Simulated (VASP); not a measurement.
# Si in VASP: single point with PBE

Aim: the single point of Si with PBE.

Everything below comes from runs of VASP 6.6.1. Logs are shortened: lines on timing, memory, paths and dates and some standing lists are left out, and cuts for length are marked.

### Step 1. The cell of the first run

The cell holds a slab with vacuum, 9 atoms: a = 3.851 Å, b = 6.365 Å, c = 19.753 Å, α = 90.00°, β = 90.00°, γ = 90.00°.

### Step 2. Single point, PBE, collinear spin

File INCAR:

```
PREC     = Accurate       # precision mode
ENCUT    = 520            # plane-wave cutoff, eV
EDIFF    = 1E-6           # SCF threshold, eV
ISMEAR   = 0              # smearing method
SIGMA    = 0.05           # smearing width, eV
LREAL    = F              # projectors in reciprocal space
LASPH    = T              # aspherical terms in the spheres
NELM     = 150            # most SCF steps
ALGO     = Normal         # electronic algorithm
ISIF     = 2              # what is computed and relaxed
LWAVE    = F              # write WAVECAR
LCHARG   = F              # write CHGCAR
ISPIN    = 2              # spin polarisation
MAGMOM   = 0 0 0 0 0 0 0 0 2 # initial moments
LORBIT   = 11             # projections on sites
LDIPOL   = T            
IDIPOL   = 3            
DIPOL    = 0.5 0.5 0.334
GGA      = PE             # functional
NBANDS   = 32             # bands
```

File KPOINTS:

```
regular mesh
0
Gamma
  7 4 1
```

File POSCAR:

```
Si
1.0
    3.8510822285      0.0000000000      0.0000000000
    0.0000000000      6.3646810443      0.0000000000
    0.0000000000      0.0000000000     19.7525435318
Si
9
Direct
    0.0000000000      0.9370679282      0.2025055656
    0.0000000000      0.5629320718      0.2025055656
    0.5000000000      0.4370679282      0.2587875163
    0.5000000000      0.0629320718      0.2587875163
    0.5000000000      0.9333044702      0.3720589482
    0.5000000000      0.5666955298      0.3720589482
    0.0000000000      0.4259907587      0.4177964989
    0.0000000000      0.0740092413      0.4177964989
    0.3333333333      1.2593240921      0.5043420566
```

Potentials or basis: VASP PAW PBE potentials, release 64 (Si).

Run with:

```
$ cat potpaw_PBE.64/Si/POTCAR > POTCAR
$ mpirun -np 1 vasp_std > vasp.out
```

OUTCAR:

```text
PREC = Accurate
   ENCUT = 520
   EDIFF = 1E-6
   ISMEAR = 0
   LREAL = F
   LASPH = T
   NELM = 150
   ISIF = 2
   ISPIN = 2
   LORBIT = 11
   GGA = PE

 ion  position               nearest neighbor table
   1  0.000  0.937  0.203-   4 2.36   4 2.36   2 2.38
   2  0.000  0.563  0.203-   3 2.36   3 2.36   1 2.38
   3  0.500  0.437  0.259-   2 2.36   2 2.36   4 2.38   6 2.38
   4  0.500  0.063  0.259-   1 2.36   1 2.36   3 2.38   5 2.38
   5  0.500  0.933  0.372-   8 2.31   8 2.31   6 2.33   4 2.38
   6  0.500  0.567  0.372-   7 2.31   7 2.31   5 2.33   3 2.38
   7  0.000  0.426  0.418-   8 2.24   6 2.31   6 2.31   9 2.39
   8  0.000  0.074  0.418-   7 2.24   5 2.31   5 2.31   9 2.44
   9  0.333  0.259  0.504-   7 2.39   8 2.44

  LATTYP: Found a simple orthorhombic cell.
 ALAT       =     3.8510822285
 B/A-ratio  =     1.6526993366
 C/A-ratio  =     5.1290890092

  Lattice vectors:

 A1 = (   3.8510822285,   0.0000000000,   0.0000000000)
 A2 = (   0.0000000000,   6.3646810443,   0.0000000000)
 A3 = (   0.0000000000,   0.0000000000,  19.7525435318)

Analysis of symmetry for initial positions (statically):
=====================================================================
 Subroutine PRICEL returns:
 Original cell was already a primitive cell.

 Routine SETGRP: Setting up the symmetry group for a
 simple orthorhombic supercell.

 Subroutine GETGRP returns: Found  1 space group operations
 (whereof  1 operations were pure point group operations)
 out of a pool of  8 trial point group operations.

The static configuration has the point symmetry C_1 .

Analysis of symmetry for dynamics (positions and initial velocities):
=====================================================================
 Subroutine PRICEL returns:
 Original cell was already a primitive cell.

 Routine SETGRP: Setting up the symmetry group for a
 simple orthorhombic supercell.

 Subroutine GETGRP returns: Found  1 space group operations
 (whereof  1 operations were pure point group operations)
 out of a pool of  8 trial point group operations.

The dynamic configuration has the point symmetry C_1 .

Analysis of structural, dynamic, and magnetic symmetry:
=====================================================================
 Subroutine PRICEL returns:
 Original cell was already a primitive cell.

 Routine SETGRP: Setting up the symmetry group for a
 simple orthorhombic supercell.

 Subroutine GETGRP returns: Found  1 space group operations
 (whereof  1 operations were pure point group operations)
 out of a pool of  8 trial point group operations.

The overall configuration has the point symmetry C_1 .

 Subroutine INISYM returns: Found  1 space group operations
 (whereof  1 operations are pure point group operations),
 and found     1 'primitive' translations

----------------------------------------------------------------------------------------

                                     Primitive cell

  volume of cell :     484.1528

  direct lattice vectors                    reciprocal lattice vectors
     3.851082229  0.000000000  0.000000000     0.259667268  0.000000000  0.000000000
     0.000000000  6.364681044  0.000000000     0.000000000  0.157117064  0.000000000
     0.000000000  0.000000000 19.752543532     0.000000000  0.000000000  0.050626391

  length of vectors
     3.851082229  6.364681044 19.752543532     0.259667268  0.157117064  0.050626391

  position of ions in fractional coordinates (direct lattice)
     0.000000000  0.937067928  0.202505566
     0.000000000  0.562932072  0.202505566
     0.500000000  0.437067928  0.258787516
     0.500000000  0.062932072  0.258787516
     0.500000000  0.933304470  0.372058948
     0.500000000  0.566695530  0.372058948
     0.000000000  0.425990759  0.417796499
     0.000000000  0.074009241  0.417796499
     0.333333333  0.259324092  0.504342057

  ion indices of the primitive-cell ions
   primitive index   ion index
                 1           1
                 2           2
                 3           3
                 4           4
                 5           5
                 6           6
[... 58 lines left out ...]
   ICHARG =      2    charge: 1-file 2-atom 10-const
   ISPIN  =      2    spin polarized calculation?
   LNONCOLLINEAR =      F non collinear calculations
   LSORBIT =      F    spin-orbit coupling
   LASPH  =      T    aspherical Exc in radial PAW
   ENCUT  =  520.0 eV  38.22 Ry    6.18 a.u.   7.16 11.83 36.73*2*pi/ulx,y,z
   NELM   =    150;   NELMIN=  2; NELMDL= -5     # of ELM steps
   EDIFF  = 0.1E-05   stopping-criterion for ELM
   LREAL  =      F    real-space projection
   EDIFFG = 0.1E-04   stopping-criterion for IOM
   NSW    =      0    number of steps for IOM
   IBRION =     -1    ionic relax: 0-MD 1-quasi-New 2-CG
   NFREE  =      0    steps in history (QN), initial steepest desc. (CG)
   ISIF   =      2    stress and relaxation
   ISYM   =      2    0-nonsym 1-usesym 2-fastsym
   POTIM  = 0.5000    time-step for ionic-motion
   TEBEG  =    0.0;   TEEND  =   0.0 temperature during run
   PSTRESS=    0.0 pullay stress
   NELECT =      36.0000    total number of electrons
   NUPDOWN=      -1.0000    fix difference up-down
   EMIN   =  10.00;   EMAX   =-10.00  energy-range for DOS
   EFERMI =   0.00;   METHOD = LEGACY
   ISMEAR =     0;   SIGMA  =   0.05  broadening in eV -4-tet -1-fermi 0-gaus
   EFERMI_NEDOS =   21; number of points for ismear=-14 and -15
   IALGO  =     38    algorithm
   IMIX   =      4    mixing-type and parameters
     AMIX     =   0.40;   BMIX     =  1.00
     AMIX_MAG =   1.60;   BMIX_MAG =  1.00
  volume/ion in A,a.u.               =      53.79       363.02
  Fermi-wavevector in a.u.,A,eV,Ry     =   0.688412  1.300909  6.447944  0.473911
  Thomas-Fermi vector in A             =   1.769204
   LORBIT       =     11    0 simple, 1 ext, 2 COOP (PROOUT), +10 PAW based schemes
   GGA     = PE    functional components
   LHFCALC =     F    Hartree Fock is set to
   AEXX    =    0.0000 exact exchange contribution
   IVDW    =     0    specifies the selected vdW correction
   LEPSILON=     F    determine dielectric tensor
   LRPA    =     F    only Hartree local field effects (RPA)
 spin polarized calculation
 Gauss-broadening in eV      SIGMA  =   0.05
  energy-cutoff  :      520.00
  volume of cell :      484.15
 maximum number of plane-waves:     13082
 NGX is ok and might be reduce to    30

 number of electron      36.0000000 magnetization       0.0149851

 number of electron      36.0000000 magnetization      -0.0001087

 dipolmoment           0.000000      0.000000     -0.042165 electrons x Angstroem

 Free energy of the ion-electron system (eV)
  ---------------------------------------------------
  ext. energy  EPLUGINS =         0.00000000
  ---------------------------------------------------
  free energy    TOTEN  =       -43.56301750 eV

  energy without entropy =      -43.55882722  energy(sigma->0) =      -43.56092236

 E-fermi :  -0.7991     XC(G=0):  -4.3343

 val. band max:       -0.8328121956   @ k =   0.2857   0.5000   0.0000
 cond. band min:      -0.7809678785   @ k =   0.1429   0.5000   0.0000
 fundamental gap:      0.0518443172
 Fermi energy:        -0.7991334737

 spin component 1

 k-point     1 :       0.0000    0.0000    0.0000
  band No.  band energies     occupation
      1     -12.7169      1.00000
      2     -11.3018      1.00000
      3     -10.0888      1.00000
      4      -9.4009      1.00000
      5      -8.6798      1.00000
      6      -7.5022      1.00000
[... 484 lines left out ...]
     29       3.8275      0.00000
     30       4.1239      0.00000
 Fermi energy:        -0.7991334737

 spin component 2

 k-point     1 :       0.0000    0.0000    0.0000
  band No.  band energies     occupation
      1     -12.7169      1.00000
      2     -11.3018      1.00000
      3     -10.0888      1.00000
      4      -9.4009      1.00000
      5      -8.6798      1.00000
      6      -7.5022      1.00000
[... 484 lines left out ...]
     29       3.8274      0.00000
     30       4.1239      0.00000
 [bands above 30 left out]

------------------------ aborting loop because EDIFF is reached ----------------------------------------

 vacuum level on the upper side and lower side of the slab       (xc-potential included)        -0.244         0.032

  FORCE on cell =-STRESS in cart. coord.  units (eV):
  Direction    XX          YY          ZZ          XY          YZ          ZX
  --------------------------------------------------------------------------------------
  -------------------------------------------------------------------------------------
  Total       -0.1704927      2.2401887     -0.2057429     -0.2492660     -0.2595607     -0.8297270
  in kB       -0.5642010      7.4133197     -0.6808525     -0.8248809     -0.8589483     -2.7457649
  external PRESSURE =       2.0560887 kB  Pullay stress =       0.0000000 kB

 VOLUME and BASIS-vectors are now :
 -----------------------------------------------------------------------------
  energy-cutoff  :      520.00
  volume of cell :      484.15
      direct lattice vectors                 reciprocal lattice vectors
     3.851082229  0.000000000  0.000000000     0.259667268  0.000000000  0.000000000
     0.000000000  6.364681044  0.000000000     0.000000000  0.157117064  0.000000000
     0.000000000  0.000000000 19.752543532     0.000000000  0.000000000  0.050626391

 POSITION                                       TOTAL-FORCE (eV/Angst)
 -----------------------------------------------------------------------------------
      0.00000      5.96414      4.00000        -0.037897     -0.543981      0.635004
      0.00000      3.58288      4.00000        -0.040875      0.538093      0.634436
      1.92554      2.78180      5.11171         0.091451      0.112339     -0.680446
      1.92554      0.40054      5.11171         0.092080     -0.119866     -0.684810
      1.92554      5.94019      7.34911        -0.080727      0.025085     -0.464335
      1.92554      3.60684      7.34911        -0.056156      0.027438     -0.533823
      0.00000      2.71130      8.25254         0.124230      1.005252      0.446812
      0.00000      0.47105      8.25254         0.324264     -0.891852      0.634704
      1.28369      1.65052      9.96204        -0.416370     -0.152507      0.012459
 -----------------------------------------------------------------------------------
    total drift:                                0.000023      0.000020     -0.000002

  FREE ENERGIE OF THE ION-ELECTRON SYSTEM (eV)
  ---------------------------------------------------
  free  energy   TOTEN  =       -43.5630174975 eV

  energy  without entropy=      -43.5588272212  energy(sigma->0) =      -43.56092236

 vacuum level on the upper side and lower side of the slab         3.688         3.985

 total charge

# of ion       s       p       d       tot
------------------------------------------
    1        0.794   0.835   0.000   1.628
    2        0.794   0.835   0.000   1.629
    3        0.764   0.892   0.000   1.655
    4        0.764   0.891   0.000   1.655
    5        0.772   0.911   0.000   1.683
    6        0.773   0.910   0.000   1.684
    7        0.764   0.955   0.000   1.718
    8        0.764   0.947   0.000   1.711
    9        0.913   0.632   0.000   1.546
--------------------------------------------------
tot          7.101   7.807   0.000  14.909

 magnetization (x)

# of ion       s       p       d       tot
------------------------------------------
    1       -0.000  -0.000   0.000  -0.000
    2       -0.000  -0.000   0.000  -0.000
    3        0.000   0.000   0.000   0.000
    4        0.000   0.000   0.000   0.000
    5        0.000  -0.000   0.000  -0.000
    6        0.000  -0.000   0.000  -0.000
    7        0.000  -0.000   0.000  -0.000
    8        0.000  -0.000   0.000  -0.000
    9        0.000   0.000   0.000   0.000
--------------------------------------------------
tot         -0.000  -0.000   0.000  -0.000
```

Run time: 14 min. Hardware: 1 thread of Intel Xeon Platinum 8488C (Sapphire Rapids), shared host; peak memory 0.83 GiB.

Results:

| Property | Result |
| --- | --- |
| Free energy | -43.5630 eV |
| Largest force | 1.142 eV/Å |
| Band gap on the k mesh | zero (filled and empty bands overlap) |
| Net moment | 0.00 μB per cell |
| Valence electrons inside the program's atomic spheres | Si 1.63, 1.66, 1.68, 1.72, 1.71, 1.55 (each value once) |

Forces in eV/Å, atoms in the order of the input:
```
Si  -0.038 -0.544  0.635
Si  -0.041  0.538  0.634
Si   0.091  0.112 -0.680
Si   0.092 -0.120 -0.685
Si  -0.081  0.025 -0.464
Si  -0.056  0.027 -0.534
Si   0.124  1.005  0.447
Si   0.324 -0.892  0.635
Si  -0.416 -0.153  0.012
```

The gap in the log of VASP goes by the Fermi energy; the results here count the filled bands.